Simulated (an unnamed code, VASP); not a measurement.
**Two plane-wave programs on Ti**

The input INCAR:

```
SYSTEM = Ti
  PREC = Accurate
  ENCUT = 520
  EDIFF = 1E-6
  ISMEAR = 0
  SIGMA = 0.15
  LREAL = .FALSE.
  LASPH = .TRUE.
  NELM = 60
  ALGO = Fast
  ISIF = 2
  LWAVE = .FALSE.
  LCHARG = .FALSE.
  NBANDS = 12
```

KPOINTS

```
regular mesh
0
G
  22 22 22
  0 0 0
```

File POSCAR:

```
Ti
1.0
    0.0000000000      1.8744614277      2.1874964862
    1.8744614277      0.0000000000      2.1874964862
    1.8744614277      1.8744614277      0.0000000000
Ti
1
Direct
    0.0000000000      0.0000000000      0.0000000000
```

Input for the unnamed code:

```yaml
crystal:
  lattice:
    - [0.0, 1.8744614277, 2.1874964862]
    - [1.8744614277, 0.0, 2.1874964862]
    - [1.8744614277, 1.8744614277, 0.0]
  atoms:
    - { symbol: Ti, position: [0.0, 0.0, 0.0] }
basis:
  ecutwfc: 520.0
kpoints:
  mp_grid: { grid: [22, 22, 22] }
hamiltonian:
  xc: lda
  pseudopotentials: { kind: paw, paw: { folder: soft_1 } }
scf:
  occupations: { method: gaussian, width: 0.15 }
output:
  forces: true
  stress: true
  eigenvalues: true
```

Alike in both runs: task single point; functional LDA; k mesh 22 × 22 × 22; occupations gaussian, width 0.15 eV; no spin polarisation.

|  | VASP | unnamed code |
| --- | --- | --- |
| version | VASP 6.6.1 | unnamed code |
| potentials or method | VASP PAW LDA potentials, release 64 (Ti_sv), cutoff 520 eV | scalar-relativistic, plane waves, PAW |
| valence electrons in the cell | 12 | 12 |

```tsv
	VASP	unnamed code	unnamed code less VASP
gap on the k mesh at the Fermi level (eV)	none	none	-
pressure (GPa)	4.6	4.8	+0.21
traceless stress, the component that is largest in VASP (GPa)	-2.02	-1.96	+0.055
```

LDA's correlation is that of Perdew and Zunger in VASP and of Perdew and Wang (1992) in the unnamed code. A gap of «none» marks a metal or a gap that the smearing closes.

Cost of the runs:

- unnamed code: 3.7 s of wall time on 1 thread of an AMD EPYC 9R45 (Zen 5), started by `dft run input.yaml --threads 1 --pin off --max-ram 2048MiB --backend cpu --events-out ev --progress --plain --runs-dir out`.

Each run was timed once on a host shared with other jobs, which can slow it. A run may also have computed things that aren't shown. The unnamed code was a development build. These times show the scale of the cost.
